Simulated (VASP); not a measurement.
# Si (P-3m1) in VASP: further runs

The runs below take Si through single point, with r2SCAN.

All numbers are computed with VASP 6.6.1; they aren't measurements. Logs are shortened: lines on timing, memory, paths and dates and some standing lists are left out, and cuts for length are marked.

### 1 The cell of the first run

The structure is trigonal, space group P-3m1 (No. 164). Conventional cell: a = 2.639 Å, b = 2.639 Å, c = 14.409 Å, α = 90.00°, β = 90.00°, γ = 120.00°. Si (site symmetry 3m) has 12 Si at 2.64 to 3.39 Å within 3.5 Å. Within 3.5 Å of Si (site symmetry 3m) lie 12 Si at 2.64 to 2.74 Å. Within 3.5 Å of Si (site symmetry 3m) lie 12 Si at 2.64 to 2.74 Å.

### 2 Single point, r2SCAN (the distance across one plane changed)

Contents of POSCAR:

```
Si
1.0
   -2.6391948715      0.0000000000      0.0000000000
   -1.3195974358     -2.2856098043      0.0000000000
    0.0000000000      0.0000000000     14.4094726067
Si
6
Direct
    0.3333333333      0.3333333333      0.8689707960
    0.3333333333      0.3333333333      0.2370035256
    0.3333333333      0.3333333333      0.5529871608
    0.6666666667      0.6666666667      0.0790117080
    0.6666666667      0.6666666667      0.3949953432
    0.6666666667      0.6666666667      0.7109789784
```

Contents of INCAR.step1:

```
ALGO     = Normal         # electronic algorithm
EDIFF    = 1E-4           # SCF threshold, eV
ENCUT    = 520            # plane-wave cutoff, eV
GGA      = PE             # functional
ISMEAR   = 0              # smearing method
LASPH    = T              # aspherical terms in the spheres
LCHARG   = F              # write CHGCAR
LREAL    = F              # projectors in reciprocal space
LWAVE    = T              # write WAVECAR
NBANDS   = 21             # bands
NELM     = 60             # most SCF steps
PREC     = Accurate       # precision mode
SIGMA    = 0.15           # smearing width, eV
```

Contents of INCAR.step2:

```
ALGO     = Normal         # electronic algorithm
EDIFF    = 1E-7           # SCF threshold, eV
ENCUT    = 520            # plane-wave cutoff, eV
ISIF     = 2              # what is computed and relaxed
ISMEAR   = 0              # smearing method
ISTART   = 1            
LASPH    = T              # aspherical terms in the spheres
LCHARG   = F              # write CHGCAR
LMIXTAU  = T            
LREAL    = F              # projectors in reciprocal space
LWAVE    = F              # write WAVECAR
METAGGA  = R2SCAN         # meta-GGA
NBANDS   = 21             # bands
NELM     = 60             # most SCF steps
PREC     = Accurate       # precision mode
SIGMA    = 0.15           # smearing width, eV
```

Contents of KPOINTS:

```
k-points
0
Gamma
  25 25 5
```

Potentials or basis: VASP PAW PBE potentials, release 64 (Si).

Command:

```bash
> cat potpaw_PBE.64/Si/POTCAR > POTCAR
> cp INCAR.step1 INCAR
> mpirun -np 1 vasp_std > vasp.out
> cp INCAR.step2 INCAR
> mpirun -np 1 vasp_std > vasp.out
```

OUTCAR:

```text
EDIFF = 1E-7
   ENCUT = 520
   ISIF = 2
   ISMEAR = 0
   ISTART = 1
   LASPH = T
   LREAL = F
   METAGGA = R2SCAN
   NELM = 60
   PREC = Accurate

 ion  position               nearest neighbor table
   1  0.333  0.333  0.869-   6 2.74   6 2.74   6 2.74
   2  0.333  0.333  0.237-   4 2.74   5 2.74   4 2.74   5 2.74   4 2.74   5 2.74
   3  0.333  0.333  0.553-   5 2.74   6 2.74   5 2.74   6 2.74   5 2.74   6 2.74
   4  0.667  0.667  0.079-   2 2.74   2 2.74   2 2.74
   5  0.667  0.667  0.395-   2 2.74   3 2.74   2 2.74   3 2.74   2 2.74   3 2.74
   6  0.667  0.667  0.711-   1 2.74   3 2.74   1 2.74   3 2.74   1 2.74   3 2.74

  LATTYP: Found a hexagonal cell.
 ALAT       =     2.6391948716
 C/A-ratio  =     5.4597986537

  Lattice vectors:

 A1 = (   1.3195974358,   2.2856098043,   0.0000000000)
 A2 = (  -2.6391948715,   0.0000000000,   0.0000000000)
 A3 = (   0.0000000000,   0.0000000000,  14.4094726067)

Analysis of symmetry for initial positions (statically):
=====================================================================
 Subroutine PRICEL returns:
 Original cell was already a primitive cell.

 Routine SETGRP: Setting up the symmetry group for a
 hexagonal supercell.

 Subroutine GETGRP returns: Found 12 space group operations
 (whereof  6 operations were pure point group operations)
 out of a pool of 24 trial point group operations.

The static configuration has the point symmetry C_3v.
 The point group associated with its full space group is D_3d.

Analysis of symmetry for dynamics (positions and initial velocities):
=====================================================================
 Subroutine PRICEL returns:
 Original cell was already a primitive cell.

 Routine SETGRP: Setting up the symmetry group for a
 hexagonal supercell.

 Subroutine GETGRP returns: Found 12 space group operations
 (whereof  6 operations were pure point group operations)
 out of a pool of 24 trial point group operations.

The dynamic configuration has the point symmetry C_3v.
 The point group associated with its full space group is D_3d.

 Subroutine INISYM returns: Found 12 space group operations
 (whereof  6 operations are pure point group operations),
 and found     1 'primitive' translations

----------------------------------------------------------------------------------------

                                     Primitive cell

  volume of cell :      86.9204

  direct lattice vectors                    reciprocal lattice vectors
    -2.639194871  0.000000000  0.000000000    -0.378903434  0.218760000  0.000000000
    -1.319597436 -2.285609804  0.000000000     0.000000000 -0.437519999  0.000000000
     0.000000000  0.000000000 14.409472607     0.000000000  0.000000000  0.069398793

  length of vectors
     2.639194871  2.639194872 14.409472607     0.437519999  0.437519999  0.069398793

  position of ions in fractional coordinates (direct lattice)
     0.333333333  0.333333333  0.868970796
     0.333333333  0.333333333  0.237003526
     0.333333333  0.333333333  0.552987161
     0.666666667  0.666666667  0.079011708
     0.666666667  0.666666667  0.394995343
     0.666666667  0.666666667  0.710978978

  ion indices of the primitive-cell ions
   primitive index   ion index
                 1           1
                 2           2
                 3           3
                 4           4
                 5           5
                 6           6

----------------------------------------------------------------------------------------

 KPOINTS: k-points

Automatic generation of k-mesh.
 Grid dimensions read from file:
 generate k-points for:   25   25    5

 Generating k-lattice:

  Cartesian coordinates                     Fractional coordinates (reciprocal lattice)
    -0.015156137  0.008750400  0.000000000     0.040000000  0.000000000  0.000000000
     0.000000000 -0.017500800  0.000000000     0.000000000  0.040000000  0.000000000
     0.000000000  0.000000000  0.013879759     0.000000000  0.000000000  0.200000000

  Length of vectors
     0.017500800  0.017500800  0.013879759

  Shift w.r.t. Gamma in fractional coordinates (k-lattice)
     0.000000000  0.000000000  0.000000000

 Subroutine IBZKPT returns following result:
 ===========================================

 Found    299 irreducible k-points:

 Following reciprocal coordinates:
            Coordinates               Weight
  0.000000  0.000000  0.000000      1.000000
  0.040000  0.000000  0.000000      6.000000
  0.080000  0.000000  0.000000      6.000000
  0.120000  0.000000  0.000000      6.000000
  0.160000  0.000000  0.000000      6.000000
  0.200000  0.000000  0.000000      6.000000
[... 16 lines left out ...]
  0.440000  0.040000  0.000000     12.000000
  0.480000  0.040000  0.000000     12.000000
 [... further k-points ...]
   k-points           NKPTS =    299   k-points in BZ     NKDIM =    299   number of bands    NBANDS=     21
   number of dos      NEDOS =    301   number of ions     NIONS =      6
   total plane-waves  NPLWV =  43200
   dimension x,y,z NGX =    20 NGY =   20 NGZ =  108
   dimension x,y,z NGXF=    40 NGYF=   40 NGZF=  216
   ions per type =               6
   NGX,Y,Z   is equivalent  to a cutoff of  12.60, 12.60, 12.46 a.u.
   NGXF,Y,Z  is equivalent  to a cutoff of  25.20, 25.20, 24.92 a.u.
 SYSTEM =  unknown system
   PREC   = accura    normal or accurate (medium, high low for compatibility)
   ISTART =      1    job   : 0-new  1-cont  2-samecut
   ICHARG =      0    charge: 1-file 2-atom 10-const
   ISPIN  =      1    spin polarized calculation?
   LNONCOLLINEAR =      F non collinear calculations
   LSORBIT =      F    spin-orbit coupling
   LASPH  =      T    aspherical Exc in radial PAW
   ENCUT  =  520.0 eV  38.22 Ry    6.18 a.u.   4.91  4.91 26.79*2*pi/ulx,y,z
   NELM   =     60;   NELMIN=  2; NELMDL=  0     # of ELM steps
   EDIFF  = 0.1E-06   stopping-criterion for ELM
   LREAL  =      F    real-space projection
   EDIFFG = 0.1E-05   stopping-criterion for IOM
   NSW    =      0    number of steps for IOM
   IBRION =     -1    ionic relax: 0-MD 1-quasi-New 2-CG
   NFREE  =      0    steps in history (QN), initial steepest desc. (CG)
   ISIF   =      2    stress and relaxation
   ISYM   =      2    0-nonsym 1-usesym 2-fastsym
   POTIM  = 0.5000    time-step for ionic-motion
   TEBEG  =    0.0;   TEEND  =   0.0 temperature during run
   PSTRESS=    0.0 pullay stress
   NELECT =      24.0000    total number of electrons
   NUPDOWN=      -1.0000    fix difference up-down
   EMIN   =  10.00;   EMAX   =-10.00  energy-range for DOS
   EFERMI =   0.00;   METHOD = LEGACY
   ISMEAR =     0;   SIGMA  =   0.15  broadening in eV -4-tet -1-fermi 0-gaus
   EFERMI_NEDOS =   21; number of points for ismear=-14 and -15
   IALGO  =     38    algorithm
   IMIX   =      4    mixing-type and parameters
     AMIX     =   0.40;   BMIX     =  1.00
     AMIX_MAG =   1.60;   BMIX_MAG =  1.00
  volume/ion in A,a.u.               =      14.49        97.76
  Fermi-wavevector in a.u.,A,eV,Ry     =   1.066035  2.014514 15.462070  1.136430
  Thomas-Fermi vector in A             =   2.201606
   LORBIT       =      0    0 simple, 1 ext, 2 COOP (PROOUT), +10 PAW based schemes
   METAGGA = R2SCAN    functional components
   LHFCALC =     F    Hartree Fock is set to
   AEXX    =    0.0000 exact exchange contribution
   IVDW    =     0    specifies the selected vdW correction
   LEPSILON=     F    determine dielectric tensor
   LRPA    =     F    only Hartree local field effects (RPA)
 non-spin polarized calculation
 Gauss-broadening in eV      SIGMA  =   0.15
  energy-cutoff  :      520.00
  volume of cell :       86.92
 maximum number of plane-waves:      2383
   NGX =  9   NGY =  9   NGZ = 53

 number of electron      24.0000001 magnetization

 Free energy of the ion-electron system (eV)
  ---------------------------------------------------
  ext. energy  EPLUGINS =         0.00000000
  ---------------------------------------------------
  free energy    TOTEN  =       -48.24911893 eV

  energy without entropy =      -48.22290921  energy(sigma->0) =      -48.23601407

 E-fermi :  10.1241     XC(G=0): -11.8903

 val. band max:       10.1229215619   @ k =   0.3600   0.4800   0.2000
 cond. band min:      10.1249743441   @ k =   0.4400   0.1600   0.2000
 fundamental gap:      0.0020527823
 Fermi energy:        10.1240656806

 k-point     1 :       0.0000    0.0000    0.0000
  band No.  band energies     occupation
      1      -5.5790      2.00000
      2      -4.9806      2.00000
      3      -4.2693      2.00000
      4      -2.7125      2.00000
      5      -1.7610      2.00000
      6       0.6551      2.00000
[... 13 lines left out ...]
     20      21.6110      0.00000
     21      21.6110      0.00000

 k-point     2 :       0.0400    0.0000    0.0000
  band No.  band energies     occupation
      1      -5.5317      2.00000
      2      -4.9334      2.00000
      3      -4.2222      2.00000
      4      -2.6658      2.00000
      5      -1.7142      2.00000
      6       0.7015      2.00000
[... 13 lines left out ...]
     20      21.7927      0.00000
     21      21.9997      0.00000

 k-point     3 :       0.0800    0.0000    0.0000
  band No.  band energies     occupation
      1      -5.3898      2.00000
      2      -4.7919      2.00000
      3      -4.0809      2.00000
      4      -2.5255      2.00000
      5      -1.5741      2.00000
      6       0.8409      2.00000
[... 13 lines left out ...]
     20      20.4030      0.00000
     21      21.1453      0.00000
[... 457 lines left out ...]
 k-point    23 :       0.4400    0.0400    0.0000
  band No.  band energies     occupation
      1      -0.3983      2.00000
      2       0.1860      2.00000
      3       0.8879      2.00000
      4       2.3943      2.00000
      5       3.3159      2.00000
      6       4.1428      2.00000
[... 13 lines left out ...]
     20      15.2864      0.00000
     21      15.8582      0.00000

 k-point    24 :       0.4800    0.0400    0.0000
  band No.  band energies     occupation
      1       0.6024      2.00000
      2       1.1832      2.00000
      3       1.8818      2.00000
      4       2.9118      2.00000
      5       3.3564      2.00000
      6       3.4521      2.00000
[... 13 lines left out ...]
     20      14.9072      0.00000
     21      15.1258      0.00000

 [... further k-points ...]

------------------------ aborting loop because EDIFF is reached ----------------------------------------

  FORCE on cell =-STRESS in cart. coord.  units (eV):
  Direction    XX          YY          ZZ          XY          YZ          ZX
  --------------------------------------------------------------------------------------
  -------------------------------------------------------------------------------------
  Total       -0.6337903     -0.6337903     -1.3128685     -0.0000000      0.0000000      0.0000000
  in kB      -11.6824658    -11.6824658    -24.1997108     -0.0000000      0.0000000      0.0000000
  external PRESSURE =     -15.8548808 kB  Pullay stress =       0.0000000 kB

 VOLUME and BASIS-vectors are now :
 -----------------------------------------------------------------------------
  energy-cutoff  :      520.00
  volume of cell :       86.92
      direct lattice vectors                 reciprocal lattice vectors
    -2.639194871  0.000000000  0.000000000    -0.378903434  0.218760000  0.000000000
    -1.319597436 -2.285609804  0.000000000     0.000000000 -0.437519999  0.000000000
     0.000000000  0.000000000 14.409472607     0.000000000  0.000000000  0.069398793

 POSITION                                       TOTAL-FORCE (eV/Angst)
 -----------------------------------------------------------------------------------
     -1.31960     -0.76187     12.52141        -0.000000      0.000000      0.169793
     -1.31960     -0.76187      3.41510         0.000000      0.000000     -0.139752
     -1.31960     -0.76187      7.96825         0.000000      0.000000     -0.129946
     -2.63919     -1.52374      1.13852         0.000000      0.000000     -0.169793
     -2.63919     -1.52374      5.69167        -0.000000      0.000000      0.129946
     -2.63919     -1.52374     10.24483        -0.000000     -0.000000      0.139752
 -----------------------------------------------------------------------------------
    total drift:                                0.000000      0.000000      0.000034

  FREE ENERGIE OF THE ION-ELECTRON SYSTEM (eV)
  ---------------------------------------------------
  free  energy   TOTEN  =       -48.2491189276 eV

  energy  without entropy=      -48.2229092071  energy(sigma->0) =      -48.23601407
```

It took 16 min on 1 thread of Intel Xeon 6975P-C (Granite Rapids), shared host; peak memory 0.48 GiB.

What came out:

| Property | Result |
| --- | --- |
| Free energy | -48.2491 eV |
| Pressure | -1.6 GPa |
| Largest force | 0.170 eV/Å |
| Band gap on the k mesh | zero (bands 12 and 13 overlap by 12.20 eV) |

Forces on the atoms (eV/Å):
```
Si   0.000  0.000  0.170
Si   0.000  0.000 -0.140
Si   0.000  0.000 -0.130
Si   0.000  0.000 -0.170
Si   0.000  0.000  0.130
Si   0.000  0.000  0.140
```

Stress tensor (GPa, compression positive):
```
-1.17  0.00  0.00
 0.00 -1.17  0.00
 0.00  0.00 -2.42
```

Levels at points of the mesh, in eV from the Fermi level:
| k point | band 10 | band 11 | band 12 | band 13 | band 14 | band 15 |
| --- | --- | --- | --- | --- | --- | --- |
| (0.00, 0.00, 0.00) | 2.31 | 3.08 | 9.25 | 10.09 | 10.37 | 10.37 |

Caveat: the cell differs from its parent crystal (the distance across one plane changed); the PAW data sets were made with another functional, which shifts forces and pressure a little.

### 3 Single point, r2SCAN (the distance across one plane changed)

Contents of POSCAR:

```
Si
1.0
   -2.6391948715      0.0000000000      0.0000000000
   -1.3195974358     -2.2856098043      0.0000000000
    0.0000000000      0.0000000000     13.9094726067
Si
6
Direct
    0.3333333333      0.3333333333      0.9002074510
    0.3333333333      0.3333333333      0.2455230264
    0.3333333333      0.3333333333      0.5728652387
    0.6666666667      0.6666666667      0.0818519202
    0.6666666667      0.6666666667      0.4091941325
    0.6666666667      0.6666666667      0.7365363449
```

Contents of INCAR.step1:

```
SYSTEM = Si
  ALGO = Normal
  EDIFF = 1E-4
  ENCUT = 520
  GGA = PE
  ISMEAR = 0
  LASPH = .TRUE.
  LCHARG = .FALSE.
  LREAL = .FALSE.
  LWAVE = .TRUE.
  NBANDS = 21
  NELM = 100
  PREC = Accurate
  SIGMA = 0.15
```

Contents of INCAR.step2:

```
SYSTEM = Si
  ALGO = Normal
  EDIFF = 1E-6
  ENCUT = 520
  ISIF = 2
  ISMEAR = 0
  ISTART = 1
  LASPH = .TRUE.
  LCHARG = .FALSE.
  LMIXTAU = .TRUE.
  LREAL = .FALSE.
  LWAVE = .FALSE.
  METAGGA = R2SCAN
  NBANDS = 21
  NELM = 100
  PREC = Accurate
  SIGMA = 0.15
```

Contents of KPOINTS:

```
k-points
0
G
  25 25 5
  0 0 0
```

Potentials or basis: VASP PAW PBE potentials, release 64 (Si).

Command:

```bash
> cat potpaw_PBE.64/Si/POTCAR > POTCAR
> cp INCAR.step1 INCAR
> mpirun -np 1 vasp_std > vasp.out
> cp INCAR.step2 INCAR
> mpirun -np 1 vasp_std > vasp.out
```

Wall time 23 min (1 thread of Intel Xeon 8259CL, shared host); peak memory 0.46 GiB.

The run converged. Its results:

```yaml
Free_energy: -48.3863 eV
Pressure: -1.1 GPa
Largest_force: 0.197 eV/Å
Band_gap_on_the_k_mesh: zero (bands 12 and 13 overlap by 13.66 eV)
```

Forces in eV/Å, atoms in the order of the input:
```
Si   0.000  0.000  0.197
Si   0.000  0.000 -0.040
Si   0.000  0.000 -0.039
Si   0.000  0.000 -0.197
Si   0.000  0.000  0.039
Si   0.000  0.000  0.040
```

Stress tensor (GPa, compression positive):
```
-0.83  0.00  0.00
 0.00 -0.83  0.00
 0.00  0.00 -1.53
```

Levels at points of the mesh, in eV from the Fermi level:
```
           k point  band 8  band 9  band 10  band 11  band 12  band 13  band 14  band 15  band 16  band 17
(0.00, 0.00, 0.00)   -3.37   -3.10     3.21     3.49    10.30    10.30    10.39    10.84    10.84    10.85
```

Caveat: the cell differs from its parent crystal (the distance across one plane changed); the PAW data sets were made with another functional, which shifts forces and pressure a little.
